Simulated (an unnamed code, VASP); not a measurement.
# One calculation of Li2SiN3, two programs

Contents of INCAR:

```
SYSTEM = Li2SiN3
PREC     = Accurate       ! precision mode
ENCUT    = 520            ! plane-wave cutoff, eV
EDIFF    = 1E-7           ! SCF threshold, eV
ISMEAR   = 0              ! smearing method
SIGMA    = 0.1            ! smearing width, eV
LREAL    = .False.        ! projectors in reciprocal space
LASPH    = .True.         ! aspherical terms in the spheres
NELM     = 150            ! most SCF steps
ALGO     = Normal         ! electronic algorithm
ISIF     = 2              ! what is computed and relaxed
LWAVE    = .False.        ! write WAVECAR
LCHARG   = .False.        ! write CHGCAR
ISPIN    = 2              ! spin polarisation
MAGMOM   = 0 0 0 1 1 1    ! initial moments
LORBIT   = 11             ! projections on sites
GGA      = PE             ! functional
NBANDS   = 26             ! bands
```

The input KPOINTS:

```
Automatic mesh
0
Gamma
  6 6 6
  0 0 0
```

Contents of POSCAR:

```
Li2SiN3
1.0
    2.3893331579      1.3794821419      2.5196283826
   -2.3893331579      1.3794821419      2.5196283826
    0.0000000000     -2.7589642838      2.5196283826
Li Si N
2 1 3
Direct
    0.6451988597      0.6451988597      0.6451988597
    0.3548011403      0.3548011403      0.3548011403
    0.0000000000      0.0000000000      0.0000000000
    0.0000000000      0.5000000000      0.0000000000
    0.5000000000      0.0000000000      0.0000000000
    0.0000000000      0.0000000000      0.5000000000
```

Input for the unnamed code:

```yaml
crystal:
  lattice:
    - [2.3893331579, 1.3794821419, 2.5196283826]
    - [-2.3893331579, 1.3794821419, 2.5196283826]
    - [0.0, -2.7589642838, 2.5196283826]
  atoms:
    - { symbol: Li, position: [0.6451988597, 0.6451988597, 0.6451988597] }
    - { symbol: Li, position: [0.3548011403, 0.3548011403, 0.3548011403] }
    - { symbol: Si, position: [0.0, 0.0, 0.0] }
    - { symbol: "N", position: [0.0, 0.5, 0.0], spin: 1.0 }
    - { symbol: "N", position: [0.5, 0.0, 0.0], spin: 1.0 }
    - { symbol: "N", position: [0.0, 0.0, 0.5], spin: 1.0 }
basis:
  ecutwfc: 420
kpoints:
  mp_grid: { grid: [6, 6, 6] }
hamiltonian:
  xc: pbe
scf:
  occupations: { method: gaussian, width: 0.1 }
  lower_state_search: "off"
output:
  forces: true
  stress: true
  eigenvalues: true
  populations: true
magnetization:
  spin_polarized: true
```

Change from the starting cell: species swapped into the Sm2GeRu3 type (R-3m, No. 166).

Alike in both runs: task single point; functional PBE; k mesh 6 × 6 × 6; occupations gaussian, width 0.1 eV; collinear spin.

|  | VASP | unnamed code |
| --- | --- | --- |
| version | VASP 6.6.1 | unnamed code |
| potentials or method | VASP PAW PBE potentials, release 64 (Li_sv, Si, N) | scalar-relativistic, plane waves, PAW |
| plane-wave cutoff (eV) | 520 | 420 |
| valence electrons in the cell | 25 | 25 |

|  | VASP | unnamed code | unnamed code less VASP |
| --- | --- | --- | --- |
| gap on the k mesh at the Fermi level (eV) | none | none | - |
| rms of the force components (eV/Å) | 0.010 | 0.000 | -0.0100 |
| net moment per atom (μB) | 0.00 | 0.00 | 0.000 |

Atom by atom the forces differ by 0.010 eV/Å (rms over components). A gap of «none» marks a metal or a gap that the smearing closes. With one functional, cell and mesh, what is left measures potentials, basis and numerics. The unnamed code's warnings: seeded moment not kept.

Noted on VASP's run: the cutoff is under 1.25 times that of the potentials, so the pressure is a little rough.

How long it took:

- unnamed code: 20 s of wall time on 1 thread of an Intel Xeon at 2.5 GHz (Skylake/Cascade Lake), started by `dft run input.yaml --threads 1 --pin off --max-ram 2560MiB --backend cpu --events-out ev --progress --plain --runs-dir out`.

Each run was timed once on a host shared with other jobs, which can slow it. A time includes anything else that the run computed. The unnamed code was a development build. These times show the scale of the cost.
